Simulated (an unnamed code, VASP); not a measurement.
# One calculation of ZrS2, two programs

```xyz
9
Lattice="6.3088 0.0000 0.0000 -3.1544 5.4635 0.0000 0.0000 0.0000 24.1000" Properties=species:S:1:pos:R:3 pbc="T T T"
S     2.1029    3.6424   13.8662
S    -1.0385    5.4564   13.8662
S     5.2708    1.8273   13.8661
S     1.0637    1.8151   16.7174
S     4.2081    3.6418   16.7184
S     1.0635    5.4692   16.7174
Zr    0.0084    3.6420   15.3138
Zr    0.0091   -0.0008   15.2879
Zr    3.1634    1.8213   15.2847
```

Alike in both runs: task single point; functional LDA; k mesh 6 × 6 × 1; occupations gaussian, width 0.04 eV; no spin polarisation.

|  | VASP | unnamed code |
| --- | --- | --- |
| version | VASP 6.6.1 | unnamed code |
| potentials or method | VASP PAW LDA potentials, release 64 (S, Zr_sv) | scalar-relativistic, plane waves, PAW |
| plane-wave cutoff (eV) | 400 | 420 |
| valence electrons in the cell | 72 | 72 |

The unnamed code gave:

```
gap on the k mesh at the Fermi level (eV) : 1.08
least direct gap on the mesh (eV)         : 1.55
rms of the force components (eV/Å)        : 0.027
```

Q: Which values does VASP return?

A: gap on the k mesh at the Fermi level (eV): 1.07; least direct gap on the mesh (eV): 1.54; rms of the force components (eV/Å): 0.024.

The unnamed code warns that its potentials were made for another functional, while VASP's fit it. LDA's correlation is that of Perdew and Zunger in VASP and of Perdew and Wang (1992) in the unnamed code.

Run times:

|  | VASP | unnamed code |
| --- | --- | --- |
| wall time | not given | 6.8 s |
| run on | 1 core | 4 threads |
| processor | Intel Xeon 8259CL | AMD EPYC 9R45 (Zen 5) |
| launch command | `mpirun -np 1 vasp_std > vasp.out` | `dft run input.yaml --threads 4 --pin off --max-ram 12288MiB --backend cpu --events-out ev --progress --plain --runs-dir out` |

Each time is that of a single run on a host shared with other jobs, which can slow it. A run may also have computed things that aren't shown. The unnamed code was a development build. These times show the scale of the cost.
